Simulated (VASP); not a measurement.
The system is Hf4Te.

```xyz
5
Lattice="4.9157 0.0000 0.0000 0.0000 4.9157 0.0000 0.0000 0.0000 4.9157" Properties=species:S:1:pos:R:3 pbc="T T T"
Hf    0.0000    2.4578    2.4578
Hf    2.4578    0.0000    2.4578
Hf    2.4578    2.4578    0.0000
Hf    2.4578    2.4578    2.4578
Te    0.0000    0.0000    0.0000
```

The cell was generated, and may not be a known phase.

| Item | Value |
| --- | --- |
| Program | VASP 6.6.1 |
| Task | relaxation of cell and atoms |
| Functional | PBE |
| Potentials or basis | VASP PAW PBE potentials, release 64 (Hf_pv, Te) |
| Cutoff | 500 eV |
| k mesh | 3 × 3 × 3 |
| Occupations | gaussian, width 0.2 eV |
| Spin | no spin polarisation |

At the start: pressure 13.7 GPa; volume 23.76 Å³/atom.

Problem. How do energy, volume and symmetry change on relaxing?

Solution. Over 3 steps the energy falls by 169.7 meV/atom and the volume is 28.29 Å³/atom (+19.1 %); space group Pm-3m (No. 221, to 0.1 Å) before and after.

The path:
```csv
step,energy change (eV),largest force (eV/Å),pressure (GPa),volume (Å³)
1,0.0000,0.0000,13.74,118.78
2,-0.5755,0.0000,-5.05,157.36
3,-0.8483,0.0000,-0.01,141.46
```

Final structure:
```cif
data_structure
_symmetry_space_group_name_H-M 'P 1'
_symmetry_Int_Tables_number 1
_cell_length_a 5.2105
_cell_length_b 5.2105
_cell_length_c 5.2105
_cell_angle_alpha 90.000
_cell_angle_beta 90.000
_cell_angle_gamma 90.000
_cell_volume 141.46
loop_
_atom_site_label
_atom_site_type_symbol
_atom_site_fract_x
_atom_site_fract_y
_atom_site_fract_z
_atom_site_occupancy
Hf1 Hf 0.00000 0.50000 0.50000 1
Hf2 Hf 0.50000 0.00000 0.50000 1
Hf3 Hf 0.50000 0.50000 0.00000 1
Hf4 Hf 0.50000 0.50000 0.50000 1
Te1 Te 0.00000 0.00000 0.00000 1
```

Caveat: the k points lie up to 0.40 Å⁻¹ apart in the final cell, too coarse for converged energies and pressures of a metal; the volume moved by over 15 % at a fixed basis, so the end points are rough.

The PBE cell relaxation behind this (5 atoms in its input) took 36 s of wall time on one MPI rank of Intel Xeon 8481C. Command: `mpirun -np 1 vasp_std > vasp.out`. The host was shared with other jobs.
